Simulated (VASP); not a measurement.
Al33N32 (a cell with a defect): single point with PBEsol

Al33N32 (a cell with a defect):

```
Al N
1.0
     8.75544    0.00000    0.00000
     0.00000    8.75544    0.00000
     0.00000    0.00000    8.75544
Al N
33 32
Direct
  0.00225 0.99867 0.00157
  0.99782 0.99585 0.50046
  0.00150 0.50353 0.00437
  0.99999 0.50455 0.51098
  0.50279 0.99828 0.99415
  0.50724 0.99573 0.49529
  0.50315 0.50364 0.99089
  0.50493 0.50447 0.48432
  0.25246 0.25102 0.99766
  0.16390 0.29447 0.58665
  0.25232 0.74930 0.99771
  0.25216 0.76033 0.49767
  0.75236 0.25288 0.99769
  0.75203 0.25106 0.49777
  0.75236 0.75171 0.99770
  0.75224 0.74935 0.49763
  0.25514 0.99582 0.24340
  0.24992 0.99572 0.75280
  0.26550 0.50454 0.24541
  0.23890 0.50432 0.75040
  0.75618 0.99865 0.24761
  0.74877 0.99836 0.74817
  0.75901 0.50356 0.24700
  0.74552 0.50363 0.74862
  0.00285 0.24985 0.24840
  0.98044 0.25768 0.76936
  0.00521 0.75194 0.25061
  0.99926 0.75614 0.75083
  0.52401 0.25759 0.22572
  0.50186 0.24932 0.74743
  0.50538 0.75610 0.24473
  0.49929 0.75194 0.74473
  0.34146 0.29465 0.40916
  0.12902 0.12474 0.12417
  0.10564 0.10931 0.64513
  0.13022 0.62629 0.12718
  0.12619 0.64168 0.62383
  0.63541 0.11959 0.11494
  0.62648 0.12430 0.62171
  0.62855 0.62598 0.12175
  0.62291 0.62635 0.61990
  0.38300 0.37658 0.10864
  0.37264 0.36834 0.61801
  0.37934 0.87364 0.11685
  0.37794 0.88106 0.62328
  0.87844 0.37549 0.12377
  0.86333 0.37665 0.62828
  0.87892 0.87276 0.12424
  0.87150 0.87363 0.62457
  0.39980 0.10942 0.35098
  0.37639 0.12426 0.87189
  0.37833 0.64177 0.37154
  0.37458 0.62635 0.86816
  0.87880 0.12474 0.37434
  0.86966 0.11964 0.88071
  0.88197 0.62630 0.37556
  0.87643 0.62602 0.87386
  0.13256 0.36986 0.37783
  0.12169 0.37607 0.88698
  0.12691 0.88100 0.37227
  0.12570 0.87368 0.87903
  0.64165 0.37594 0.36693
  0.62662 0.37528 0.87193
  0.63369 0.87372 0.37096
  0.62616 0.87246 0.87145
```

```json
{"Program": "VASP 6.6.1", "Task": "single point", "Functional": "PBEsol", "Potentials or basis": "VASP PAW PBE potentials, release 64 (Al, N)", "Cutoff": "520 eV", "k mesh": "1 × 1 × 1, shifted", "Occupations": "fermi-dirac, width 0.05 eV", "Spin": "no spin polarisation"}
```

```
Largest force : 0.034 eV/Å
```

Forces on the atoms (eV/Å):
```
Al   0.001 -0.003 -0.011
Al   0.011 -0.011 -0.002
Al   0.008  0.008 -0.006
Al   0.004  0.003 -0.017
Al   0.006  0.001 -0.007
Al   0.013 -0.005 -0.003
Al   0.016  0.004 -0.004
Al   0.012 -0.003  0.006
Al  -0.016 -0.011 -0.025
Al   0.007  0.028 -0.012
Al  -0.006 -0.001 -0.017
Al  -0.006 -0.007 -0.008
Al  -0.005 -0.001 -0.006
Al   0.015 -0.015  0.006
Al  -0.007  0.002 -0.002
Al   0.004 -0.007 -0.008
Al  -0.009 -0.006 -0.021
Al  -0.003 -0.005 -0.018
Al  -0.012  0.006 -0.015
Al   0.010  0.009 -0.009
Al  -0.006 -0.002 -0.009
Al   0.003 -0.006 -0.013
Al  -0.002  0.003 -0.016
Al   0.003  0.005 -0.011
Al   0.015  0.001 -0.019
Al  -0.008 -0.003 -0.007
Al   0.001 -0.002 -0.018
Al   0.004 -0.003 -0.016
Al   0.004 -0.006 -0.014
Al   0.013 -0.001 -0.019
Al   0.012  0.000 -0.017
Al   0.007 -0.009 -0.011
Al  -0.020  0.017  0.021
N   -0.001  0.002  0.015
N   -0.006 -0.019  0.015
N   -0.002  0.003  0.016
N    0.002 -0.005  0.000
N    0.008 -0.006  0.003
N   -0.005  0.006  0.009
N   -0.004  0.002  0.011
N   -0.005  0.005  0.010
N   -0.003  0.011  0.030
N   -0.002  0.014 -0.005
N   -0.007  0.001  0.016
N   -0.004  0.005  0.011
N   -0.004  0.000  0.010
N    0.007 -0.002  0.002
N    0.003 -0.001  0.009
N   -0.003  0.004  0.017
N    0.014 -0.019 -0.006
N   -0.005  0.007  0.012
N    0.001 -0.011  0.013
N    0.000  0.001  0.016
N   -0.009  0.005  0.010
N    0.001 -0.008  0.013
N   -0.011  0.003  0.009
N   -0.002 -0.004  0.007
N    0.002  0.012  0.010
N    0.004 -0.011  0.003
N    0.001  0.005  0.011
N   -0.002  0.001  0.014
N   -0.025  0.017  0.012
N   -0.004  0.001  0.012
N   -0.005  0.001  0.015
N    0.000  0.000  0.008
```

Levels at points of the mesh, in eV from the Fermi level:
```
           k point  band 128  band 129  band 130  band 131  band 132  band 133
(0.25, 0.25, 0.25)     -3.60     -0.52     -0.46      0.44      0.69      1.09
```

Run time: 4.3 min on 1 thread of AMD EPYC 7R13 Processor (Zen 3) (shared host), peak memory 0.65 GiB.

Caveat: the cell carries a net charge on a neutralising background, which shifts energy and pressure; the cell is charged against a uniform background, so pressure and absolute levels hang on convention; the PAW data sets were made with another functional, which shifts forces and pressure a little.
